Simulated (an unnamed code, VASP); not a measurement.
## One calculation of Tl, two programs

```
Tl
1.0
     0.00000    2.47650    2.47650
     2.47650    0.00000    2.47650
     2.47650    2.47650    0.00000
Tl
1
Direct
  0.00000 0.00000 0.00000
```

Alike in both runs: task single point; functional LDA; k mesh 13 × 13 × 13; occupations fermi-dirac, width 0.1 eV; no spin polarisation.

|  | VASP | unnamed code |
| --- | --- | --- |
| version | VASP 6.6.1 | unnamed code |
| potentials or method | VASP PAW LDA potentials, release 64 (Tl_d), cutoff 520 eV | plane waves (420 eV) with PAW, scalar-relativistic |
| valence electrons in the cell | 13 | 13 |

```csv
,VASP,unnamed code,unnamed code less VASP
pressure (GPa),-3.6,-3.7,-0.02
```

LDA's correlation is that of Perdew and Zunger in VASP and of Perdew and Wang (1992) in the unnamed code.

Neither program's run includes spin-orbit coupling.

Time and hardware:

|  | VASP | unnamed code |
| --- | --- | --- |
| wall time | not given | 0.85 s |
| run on | 1 core | 2 threads |
| processor | AMD EPYC 7R13 (Zen 3) | Arm Neoverse V1 |
| launch command | `mpirun -np 1 vasp_std > vasp.out` | `dft run input.yaml --threads 2 --pin off --max-ram 5120MiB --backend cpu --events-out ev --progress --plain --runs-dir out` |

Each time is that of a single run on a host shared with other jobs, which can slow it. A time includes anything else that the run computed. The unnamed code was a development build.
